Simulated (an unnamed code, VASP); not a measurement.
**Two plane-wave programs on ZnSe**

```
Zn Se
1.0
     4.05297    0.00000    0.00000
     0.00000    5.73176    0.00000
     0.00000    0.00000   25.13242
Zn Se
6 6
Direct
  0.50000 0.55609 0.31795
  0.00000 0.98184 0.37443
  0.50000 0.48646 0.46167
  0.00000 0.98646 0.53833
  0.50000 0.48184 0.62557
  0.00000 0.05609 0.68205
  0.00000 0.75360 0.29161
  0.50000 0.23398 0.38048
  0.00000 0.73803 0.45807
  0.50000 0.23803 0.54193
  0.00000 0.73398 0.61952
  0.50000 0.25360 0.70839
```

Alike in both runs: functional PBE; k mesh 7 × 5 × 1; occupations gaussian, width 0.05 eV; no spin polarisation.

The unnamed code relaxed the structure, and its values are those at the end. VASP's run is a single point on that final structure, the one shown.

|  | VASP | unnamed code |
| --- | --- | --- |
| version | VASP 6.6.1 | unnamed code |
| potentials or method | VASP PAW PBE potentials, release 64 (Zn, Se) | scalar-relativistic, plane waves, PAW |
| plane-wave cutoff (eV) | 520 | 420 |
| valence electrons in the cell | 108 | 168 |

|  | VASP | unnamed code | unnamed code less VASP |
| --- | --- | --- | --- |
| gap on the k mesh at the Fermi level (eV) | 1.65 | 1.64 | 0.000 |
| least direct gap on the mesh (eV) | 1.65 | 1.64 | 0.000 |
| rms of the force components (eV/Å) | 0.009 | 0.005 | -0.0037 |

VASP's potentials hold 108 valence electrons a cell and the unnamed code's 168, so a difference there can come from the potentials and not from the codes. The unnamed code's warnings: xc potential rough in thin density.

Run times:

- unnamed code: 164 s of wall time on 4 threads of an Intel Xeon Platinum 8259CL (Skylake/Cascade Lake), started by `dft run input.yaml --threads 4 --pin off --max-ram 8192MiB --backend cpu --events-out ev --progress --plain --runs-dir out`.

Each time is that of a single run on a shared host, so it is rough. The unnamed code's time covers its whole relaxation, of 5 steps. The unnamed code was a development build.
